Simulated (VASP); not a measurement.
# I (C2/m) in VASP: a series of runs

Aim: see how the results for I move with the level of theory and the settings. Levels: r2SCAN, PBEsol, HSE06, PBE0, r2SCAN0. Tasks: single point.

Everything below comes from runs of VASP 6.6.1. Logs are shortened: lines on timing, memory, paths and dates and some standing lists are left out, and cuts for length are marked.

## (1) The cell of the first run

It takes space group C2/m (No. 12, monoclinic). Conventional cell: a = 5.077 Å, b = 7.413 Å, c = 2.880 Å, α = 90.00°, β = 124.24°, γ = 90.00°. Within 3.8 Å of I (site symmetry 2/m) lie 2 I at 2.88 Å.

## (2) Single point, r2SCAN

The input, POSCAR:

```
I
1.0
    2.5383465792     -3.7066249365      0.0000000000
    2.5383465792      3.7066249365      0.0000000000
   -1.6208748370      0.0000000000      2.3810977968
I
1
Direct
    0.5000000000      0.5000000000      0.5000000000
```

The input, INCAR.step1:

```
SYSTEM = I
ALGO = Normal
EDIFF = 1E-4
ENCUT = 520
GGA = PE
ISMEAR = -1
LASPH = .TRUE.
LCHARG = .FALSE.
LREAL = .FALSE.
LWAVE = .TRUE.
NBANDS = 10
NELM = 80
PREC = Accurate
SIGMA = 0.05
```

The input, INCAR.step2:

```
SYSTEM = I
ALGO = Normal
EDIFF = 1E-7
ENCUT = 520
ISIF = 2
ISMEAR = -1
ISTART = 1
LASPH = .TRUE.
LCHARG = .FALSE.
LMIXTAU = .TRUE.
LREAL = .FALSE.
LWAVE = .FALSE.
METAGGA = R2SCAN
NBANDS = 10
NELM = 80
PREC = Accurate
SIGMA = 0.05
```

The input, KPOINTS:

```
k-points
0
G
  4 4 6
  0 0 0
```

Potentials or basis: VASP PAW PBE potentials, release 64 (I).

Started as:

```console
> cat potpaw_PBE.64/I/POTCAR > POTCAR
> cp INCAR.step1 INCAR
> mpirun -np 1 vasp_std > vasp.out
> cp INCAR.step2 INCAR
> mpirun -np 1 vasp_std > vasp.out
```

OUTCAR:

```text
SYSTEM = I
   EDIFF = 1E-7
   ENCUT = 520
   ISIF = 2
   ISMEAR = -1
   ISTART = 1
   LASPH = .TRUE.
   LREAL = .FALSE.
   METAGGA = R2SCAN
   NELM = 80
   PREC = Accurate

 ion  position               nearest neighbor table
   1  0.500  0.500  0.500-

  LATTYP: Found a base centered monoclinic cell.
 ALAT       =     5.0766931584
 B/A-ratio  =     1.4602517114
 C/A-ratio  =     0.5673826054
 COS(beta)  =    -0.5627202553

  Lattice vectors:

 A1 = (   2.5383465792,  -3.7066249365,   0.0000000000)
 A2 = (   2.5383465792,   3.7066249365,   0.0000000000)
 A3 = (  -1.6208748370,   0.0000000000,   2.3810977968)

Analysis of symmetry for initial positions (statically):
=====================================================================
 Subroutine PRICEL returns:
 Original cell was already a primitive cell.

 Routine SETGRP: Setting up the symmetry group for a
 base centered monoclinic supercell.

 Subroutine GETGRP returns: Found  4 space group operations
 (whereof  4 operations were pure point group operations)
 out of a pool of  4 trial point group operations.

The static configuration has the point symmetry C_2h.

Analysis of symmetry for dynamics (positions and initial velocities):
=====================================================================
 Subroutine PRICEL returns:
 Original cell was already a primitive cell.

 Routine SETGRP: Setting up the symmetry group for a
 base centered monoclinic supercell.

 Subroutine GETGRP returns: Found  4 space group operations
 (whereof  4 operations were pure point group operations)
 out of a pool of  4 trial point group operations.

The dynamic configuration has the point symmetry C_2h.

 Subroutine INISYM returns: Found  4 space group operations
 (whereof  4 operations are pure point group operations),
 and found     1 'primitive' translations

----------------------------------------------------------------------------------------

                                     Primitive cell

  volume of cell :      44.8061

  direct lattice vectors                    reciprocal lattice vectors
     2.538346579 -3.706624936  0.000000000     0.196978618 -0.134893605  0.134088438
     2.538346579  3.706624936  0.000000000     0.196978618  0.134893605  0.134088438
    -1.620874837  0.000000000  2.381097797     0.000000000  0.000000000  0.419974350

  length of vectors
     4.492468339  4.492468339  2.880427391     0.273818498  0.273818498  0.419974350

  position of ions in fractional coordinates (direct lattice)
     0.500000000  0.500000000  0.500000000

  ion indices of the primitive-cell ions
   primitive index   ion index
                 1           1

----------------------------------------------------------------------------------------

 KPOINTS: k-points

Automatic generation of k-mesh.
 Grid dimensions read from file:
 generate k-points for:    4    4    6

 Generating k-lattice:

  Cartesian coordinates                     Fractional coordinates (reciprocal lattice)
     0.049244654 -0.033723401  0.033522110     0.250000000 -0.000000000  0.000000000
     0.049244654  0.033723401  0.033522110    -0.000000000  0.250000000  0.000000000
     0.000000000  0.000000000  0.069995725     0.000000000  0.000000000  0.166666667

  Length of vectors
     0.068454624  0.068454624  0.069995725

  Shift w.r.t. Gamma in fractional coordinates (k-lattice)
     0.000000000  0.000000000  0.000000000

 Subroutine IBZKPT returns following result:
 ===========================================

 Found     34 irreducible k-points:

 Following reciprocal coordinates:
            Coordinates               Weight
  0.000000  0.000000  0.000000      1.000000
  0.250000  0.000000 -0.000000      4.000000
  0.500000  0.000000 -0.000000      2.000000
  0.250000  0.250000 -0.000000      2.000000
  0.500000  0.250000 -0.000000      4.000000
 -0.250000  0.250000  0.000000      2.000000
[... 16 lines left out ...]
  0.500000  0.250000  0.333333      4.000000
 -0.250000  0.250000  0.333333      4.000000
 [... further k-points ...]
[... 50 lines left out ...]

 k-point     4 :       0.2500    0.2500   -0.0000
  band No.  band energies     occupation
      1     -11.9393      2.00000
      2      -1.5326      2.00000
      3      -0.7193      2.00000
      4       6.0969      0.00000
      5       9.2355      0.00000
      6      10.0201      0.00000
      7      13.0334      0.00000
      8      15.5839      0.00000
      9      16.6436      0.00000
     10      18.9151      0.00000

 k-point     5 :       0.5000    0.2500   -0.0000
  band No.  band energies     occupation
      1     -11.9526      2.00000
      2      -1.4567      2.00000
      3      -0.7468      2.00000
      4       5.9861      0.00000
      5       9.3856      0.00000
      6      10.0899      0.00000
      7      12.6357      0.00000
      8      15.4326      0.00000
      9      16.2921      0.00000
     10      19.5223      0.00000

 k-point     6 :      -0.2500    0.2500    0.0000
  band No.  band energies     occupation
      1     -12.1026      2.00000
      2      -0.9331      2.00000
      3       0.0464      2.00000
      4       5.9784      0.00000
      5       7.9243      0.00000
      6       9.8691      0.00000
      7      12.0461      0.00000
      8      12.9838      0.00000
      9      16.6220      0.00000
     10      19.5336      0.00000
[... 183 lines left out ...]
 k-point    21 :      -0.2500    0.0000    0.3333
  band No.  band energies     occupation
      1     -10.3491      2.00000
      2      -1.7643      2.00000
      3       1.1864      2.00000
      4       1.5809      2.00000
      5       8.9668      0.00000
      6      10.3146      0.00000
      7      11.4822      0.00000
      8      11.8262      0.00000
      9      13.0607      0.00000
     10      16.0393      0.00000

 k-point    22 :       0.2500    0.2500    0.3333
  band No.  band energies     occupation
      1     -10.1417      2.00000
      2      -1.9197      2.00000
      3       0.0960      2.00000
      4       0.9839      2.00000
      5      10.0064      0.00000
      6      10.8389      0.00000
      7      11.8478      0.00000
      8      14.8083      0.00000
      9      15.5760      0.00000
     10      16.4606      0.00000

 k-point    23 :       0.5000    0.2500    0.3333
  band No.  band energies     occupation
      1     -10.1941      2.00000
      2      -1.9268      2.00000
      3       0.1864      2.00000
      4       1.3387      2.00000
      5       9.7855      0.00000
      6      10.4619      0.00000
      7      11.9864      0.00000
      8      13.9418      0.00000
      9      15.8840      0.00000
     10      16.0798      0.00000

 k-point    24 :      -0.2500    0.2500    0.3333
  band No.  band energies     occupation
      1     -10.1617      2.00000
      2      -1.7362      2.00000
      3       0.1609      2.00000
      4       1.1165      2.00000
      5       9.4864      0.00000
      6       9.8532      0.00000
      7      10.8893      0.00000
      8      13.9012      0.00000
      9      15.5818      0.00000
     10      16.6229      0.00000

 [... further k-points ...]

------------------------ aborting loop because EDIFF is reached ----------------------------------------

  FORCE on cell =-STRESS in cart. coord.  units (eV):
  Direction    XX          YY          ZZ          XY          YZ          ZX
  --------------------------------------------------------------------------------------
  -------------------------------------------------------------------------------------
  Total        0.1828997      0.0314826      0.0311438      0.0000000      0.0000000      0.1977894
  in kB        6.5401357      1.1257578      1.1136408      0.0000000      0.0000000      7.0725625
  external PRESSURE =       2.9265115 kB  Pullay stress =       0.0000000 kB

 VOLUME and BASIS-vectors are now :
 -----------------------------------------------------------------------------
  energy-cutoff  :      520.00
  volume of cell :       44.81
      direct lattice vectors                 reciprocal lattice vectors
     2.538346579 -3.706624936  0.000000000     0.196978618 -0.134893605  0.134088438
     2.538346579  3.706624936  0.000000000     0.196978618  0.134893605  0.134088438
    -1.620874837  0.000000000  2.381097797     0.000000000  0.000000000  0.419974350

 POSITION                                       TOTAL-FORCE (eV/Angst)
 -----------------------------------------------------------------------------------
      1.72791      0.00000      1.19055         0.000000     -0.000000      0.000000
 -----------------------------------------------------------------------------------
    total drift:                                0.000000      0.000000      0.000000

  FREE ENERGIE OF THE ION-ELECTRON SYSTEM (eV)
  ---------------------------------------------------
  free  energy   TOTEN  =       -24.3890604814 eV

  energy  without entropy=      -24.3848412234  energy(sigma->0) =      -24.38695085
```

Wall time 40 s (1 thread of Intel Xeon Platinum 8488C (Sapphire Rapids), shared host); peak memory 0.18 GiB.

What came out:

```
Free energy            : -24.3891 eV
Pressure               : 0.3 GPa
Band gap on the k mesh : zero (an odd number of electrons rules out a gap without spin polarisation)
```

Stress tensor (GPa, compression positive):
```
0.65 0.00 0.71
0.00 0.11 0.00
0.71 0.00 0.11
```

Caveat: the k points lie up to 0.44 Å⁻¹ apart, too coarse for converged energies and pressures of a metal; the PAW data sets were made with another functional, which shifts forces and pressure a little; spin-orbit coupling is left out, which moves the levels of the heavy elements; an odd number of electrons without spin polarisation forces a metal; a magnetic or distorted state may lie lower.

## (3) Single point, PBEsol

The input, INCAR:

```
PREC = Accurate
ENCUT = 520
EDIFF = 1E-6
ISMEAR = -1
SIGMA = 0.05
LREAL = False
LASPH = True
NELM = 60
ALGO = Normal
ISIF = 2
LWAVE = False
LCHARG = True
GGA = PS
LELF = True
LVHAR = True
NBANDS = 10
```

The input, KPOINTS:

```
regular mesh
0
Gamma
  7 7 11
```

POSCAR is that of step 2.

Potentials or basis: VASP PAW PBE potentials, release 64 (I).

Started as:

```console
> cat potpaw_PBE.64/I/POTCAR > POTCAR
> mpirun -np 1 vasp_std > vasp.out
```

Run time: 35 s. Hardware: 1 thread of Intel Xeon Platinum 8488C (Sapphire Rapids), shared host; peak memory 0.22 GiB.

It converged, with:

```
Free energy            : -1.6215 eV
Pressure               : -0.4 GPa
Band gap on the k mesh : zero (an odd number of electrons rules out a gap without spin polarisation)
```

Stress tensor (GPa, compression positive):
```
-0.50  0.00 -0.15
 0.00 -0.24  0.00
-0.15  0.00 -0.46
```

Levels at points of the mesh, in eV from the Fermi level:
```tsv
k point	band 1	band 2	band 3	band 4	band 5	band 6
(0.00, 0.00, 0.00)	-13.65	-1.58	-1.56	3.91	4.15	7.75
```

Caveat: the PAW data sets were made with another functional, which shifts forces and pressure a little; spin-orbit coupling is left out, which moves the levels of the heavy elements; an odd number of electrons without spin polarisation forces a metal; a magnetic or distorted state may lie lower.

## (4) Single point, HSE06

POSCAR is that of step 3.

The input, INCAR.step1:

```
SYSTEM = I
  PREC = Accurate
  ENCUT = 520
  EDIFF = 1E-5
  ISMEAR = -1
  SIGMA = 0.05
  LREAL = .FALSE.
  LASPH = .TRUE.
  NELM = 100
  ALGO = Normal
  ISIF = 2
  LWAVE = .TRUE.
  LCHARG = .FALSE.
  NBANDS = 10
  GGA = PE
```

The input, INCAR.step2:

```
SYSTEM = I
  PREC = Accurate
  ENCUT = 520
  EDIFF = 1E-6
  ISMEAR = -1
  SIGMA = 0.05
  LREAL = .FALSE.
  LASPH = .TRUE.
  NELM = 100
  ALGO = Normal
  ISIF = 2
  LWAVE = .FALSE.
  LCHARG = .FALSE.
  GGA = PE
  LHFCALC = .TRUE.
  HFSCREEN = 0.2079
  PRECFOCK = Normal
  NBANDS = 10
  ISTART = 1
```

The input, KPOINTS:

```
Automatic mesh
0
G
  4 4 6
  0 0 0
```

Started as:

```console
> cat potpaw_PBE.64/I/POTCAR > POTCAR
> cp INCAR.step1 INCAR
> mpirun -np 1 vasp_std > vasp.out
> cp INCAR.step2 INCAR
> mpirun -np 1 vasp_std > vasp.out
```

Run time: 7.3 min. Hardware: 1 thread of Intel Xeon Platinum 8488C (Sapphire Rapids), shared host; peak memory 0.28 GiB.

The run converged. Its results:

```yaml
Free_energy: -1.8924 eV
Pressure: 0.1 GPa
Band_gap_on_the_k_mesh: zero (an odd number of electrons rules out a gap without spin polarisation)
```

Stress tensor (GPa, compression positive):
```
 0.47  0.00  1.77
 0.00  0.63  0.00
 1.77  0.00 -0.91
```

Levels at points of the mesh, in eV from the Fermi level:
```csv
k point,band 1,band 2,band 3,band 4,band 5,band 6,band 7
"(0.00, 0.00, 0.00)",-15.53,-2.59,-2.50,4.36,4.48,8.15,8.43
"(0.50, 0.00, 0.00)",-15.22,-4.70,-3.08,4.38,5.25,10.78,11.03
"(0.50, 0.50, 0.00)",-15.25,-4.68,-2.96,4.15,5.33,10.20,10.90
"(0.00, 0.00, 0.50)",-12.12,-6.60,-1.78,-1.04,5.30,6.41,11.95
"(0.50, 0.00, 0.50)",-12.29,-6.77,-1.22,-0.41,5.99,8.28,9.83
"(0.50, 0.50, 0.50)",-12.12,-6.59,-1.79,-1.06,5.29,6.36,12.00
```

Caveat: the k points lie up to 0.44 Å⁻¹ apart, too coarse for converged energies and pressures of a metal; the PAW data sets were made with another functional, which shifts forces and pressure a little; spin-orbit coupling is left out, which moves the levels of the heavy elements; an odd number of electrons without spin polarisation forces a metal; a magnetic or distorted state may lie lower.

## (5) Single point, PBE0

POSCAR is that of step 4.

The input, INCAR.step1:

```
  PREC = Accurate
  ENCUT = 520
  EDIFF = 1E-5
  ISMEAR = -1
  SIGMA = 0.05
  LREAL = F
  LASPH = T
  NELM = 80
  ALGO = Normal
  ISIF = 2
  LWAVE = T
  GGA = PE
  NBANDS = 10
```

The input, INCAR.step2:

```
  PREC = Accurate
  ENCUT = 520
  EDIFF = 1E-6
  ISMEAR = -1
  SIGMA = 0.05
  LREAL = F
  LASPH = T
  NELM = 80
  ALGO = Normal
  ISIF = 2
  LWAVE = F
  LCHARG = T
  GGA = PE
  LHFCALC = T
  AEXX = 0.25
  PRECFOCK = Normal
  LELF = T
  LVHAR = T
  ISTART = 1
  NBANDS = 10
```

The input, KPOINTS:

```
regular mesh
0
Gamma
  4 4 6
```

Started as:

```console
> cat potpaw_PBE.64/I/POTCAR > POTCAR
> cp INCAR.step1 INCAR
> mpirun -np 1 vasp_std > vasp.out
> cp INCAR.step2 INCAR
> mpirun -np 1 vasp_std > vasp.out
```

Run time: 6.6 min. Hardware: 1 thread of Intel Xeon Platinum 8488C (Sapphire Rapids), shared host; peak memory 0.18 GiB.

It converged, with:

```
Free energy            : -2.2267 eV
Pressure               : -0.1 GPa
Band gap on the k mesh : zero (an odd number of electrons rules out a gap without spin polarisation)
```

Stress tensor (GPa, compression positive):
```
 0.35  0.00  1.76
 0.00  0.50  0.00
 1.76  0.00 -1.02
```

Levels at points of the mesh, in eV from the Fermi level:
```
           k point  band 1  band 2  band 3  band 4  band 5  band 6  band 7  band 8
(0.00, 0.00, 0.00)  -15.94   -2.97   -2.88    4.80    4.83    8.53    8.81   11.44
(0.50, 0.00, 0.00)  -15.63   -5.12   -3.47    4.81    5.61   11.20   11.40   13.62
(0.50, 0.50, 0.00)  -15.65   -5.09   -3.35    4.58    5.69   10.62   11.27   13.56
(0.00, 0.00, 0.50)  -12.52   -7.00   -2.17   -1.41    5.66    6.78   12.35   12.52
(0.50, 0.00, 0.50)  -12.69   -7.17   -1.59   -0.77    6.35    8.68   10.21   10.72
(0.50, 0.50, 0.50)  -12.52   -6.99   -2.17   -1.44    5.65    6.73   12.40   12.54
```

Caveat: the k points lie up to 0.44 Å⁻¹ apart, too coarse for converged energies and pressures of a metal; the PAW data sets were made with another functional, which shifts forces and pressure a little; spin-orbit coupling is left out, which moves the levels of the heavy elements; an odd number of electrons without spin polarisation forces a metal; a magnetic or distorted state may lie lower.

## (6) Single point, r2SCAN0

POSCAR is that of step 5.

The input, INCAR.step1:

```
SYSTEM = I
  PREC = Accurate
  ENCUT = 520
  EDIFF = 1E-5
  ISMEAR = -1
  SIGMA = 0.05
  LREAL = .False.
  LASPH = .True.
  NELM = 80
  ALGO = Normal
  ISIF = 2
  LWAVE = .True.
  NBANDS = 10
  GGA = PE
```

The input, INCAR.step2:

```
SYSTEM = I
  PREC = Accurate
  ENCUT = 520
  EDIFF = 1E-6
  ISMEAR = -1
  SIGMA = 0.05
  LREAL = .False.
  LASPH = .True.
  NELM = 80
  ALGO = Normal
  ISIF = 2
  LWAVE = .False.
  LCHARG = .True.
  METAGGA = R2SCAN
  LHFCALC = .True.
  AEXX = 0.25
  LMIXTAU = .True.
  PRECFOCK = Normal
  LELF = .True.
  LVHAR = .True.
  NBANDS = 10
  ISTART = 1
```

The input, KPOINTS:

```
Automatic mesh
0
Gamma
  4 4 6
  0 0 0
```

Potentials or basis: VASP PAW PBE potentials, release 64 (I).

Started as:

```console
> cat potpaw_PBE.64/I/POTCAR > POTCAR
> cp INCAR.step1 INCAR
> mpirun -np 1 vasp_std > vasp.out
> cp INCAR.step2 INCAR
> mpirun -np 1 vasp_std > vasp.out
```

Run time: 6.7 min. Hardware: 1 thread of Intel Xeon Platinum 8488C (Sapphire Rapids), shared host; peak memory 0.18 GiB.

It converged, with:

* Free energy: -19.6208 eV
* Pressure: -0.4 GPa
* Band gap on the k mesh: zero (an odd number of electrons rules out a gap without spin polarisation)

Stress tensor (GPa, compression positive):
```
 0.02  0.00  1.75
 0.00  0.01  0.00
 1.75  0.00 -1.34
```

Levels at points of the mesh, in eV from the Fermi level:
```
           k point  band 1  band 2  band 3  band 4  band 5  band 6  band 7
(0.00, 0.00, 0.00)  -16.32   -3.06   -2.97    4.94    5.06    8.81    9.10
(0.50, 0.00, 0.00)  -16.00   -5.25   -3.57    4.96    5.81   11.58   11.78
(0.50, 0.50, 0.00)  -16.03   -5.23   -3.45    4.72    5.89   10.97   11.66
(0.00, 0.00, 0.50)  -12.75   -7.20   -2.23   -1.47    5.86    7.03   12.70
(0.50, 0.00, 0.50)  -12.93   -7.38   -1.65   -0.81    6.60    8.97   10.56
(0.50, 0.50, 0.50)  -12.75   -7.20   -2.24   -1.49    5.85    6.98   12.74
```

Caveat: the k points lie up to 0.44 Å⁻¹ apart, too coarse for converged energies and pressures of a metal; the PAW data sets were made with another functional, which shifts forces and pressure a little; spin-orbit coupling is left out, which moves the levels of the heavy elements; an odd number of electrons without spin polarisation forces a metal; a magnetic or distorted state may lie lower.

## (7) Summary

| level | k mesh | grid for exact exchange (PRECFOCK) | share of exact exchange | screening parameter | gap on the mesh (eV) | pressure (GPa) |
| --- | --- | --- | --- | --- | --- | --- |
| r2SCAN | 4 × 4 × 6 | - | - | - | none | 0.3 |
| PBEsol | 7 × 7 × 11 | - | - | - | none | -0.4 |
| HSE06 | 4 × 4 × 6 | Normal | 0.25 | 0.2079 1/Å | none | 0.1 |
| PBE0 | 4 × 4 × 6 | Normal | 0.25 | - | none | -0.1 |
| r2SCAN0 | 4 × 4 × 6 | Normal | 0.25 | - | none | -0.4 |

Alike in all rows: task single point; potentials or basis VASP PAW PBE potentials, release 64 (I); no spin polarisation; cell as given; cutoff (eV) 520; smearing fermi-dirac 0.05 eV.

Caveats: some runs use coarse meshes; the PAW data sets were made with another functional, which shifts forces and pressure a little; spin-orbit coupling is left out, which moves the levels of the heavy elements; an odd number of electrons without spin polarisation forces a metal; a magnetic or distorted state may lie lower.

Absolute energies hang on the potentials; compare differences alone.
